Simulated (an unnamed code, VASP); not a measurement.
Ag in VASP and in the unnamed code

```
Ag
1.0
     0.00000    1.99966    1.99966
     1.99966    0.00000    1.99966
     1.99966    1.99966    0.00000
Ag
1
Direct
  0.00000 0.00000 0.00000
```

Alike in both runs: task single point; functional LDA; k mesh 13 × 13 × 13; occupations fermi-dirac, width 0.1 eV; no spin polarisation.

|  | VASP | unnamed code |
| --- | --- | --- |
| version | VASP 6.6.1 | unnamed code |
| potentials or method | VASP PAW LDA potentials, release 64 (Ag), cutoff 520 eV | plane waves (420 eV) with PAW, scalar-relativistic |
| valence electrons in the cell | 11 | 19 |

|  | VASP | unnamed code | unnamed code less VASP |
| --- | --- | --- | --- |
| pressure (GPa) | 0.2 | 0.0 | -0.14 |

LDA's correlation is that of Perdew and Zunger in VASP and of Perdew and Wang (1992) in the unnamed code. VASP's potentials hold 11 valence electrons a cell and the unnamed code's 19, so a difference there can come from the potentials and not from the codes.

Run times:

- unnamed code: 0.65 s of wall time on 2 threads of an Intel Xeon 6975P-C (Granite Rapids), started by `dft run input.yaml --threads 2 --pin off --max-ram 5120MiB --backend cpu --events-out ev --progress --plain --runs-dir out`.

Each run was timed once on a shared host, so it is rough. A run may also have computed things that aren't shown. The unnamed code was a development build.
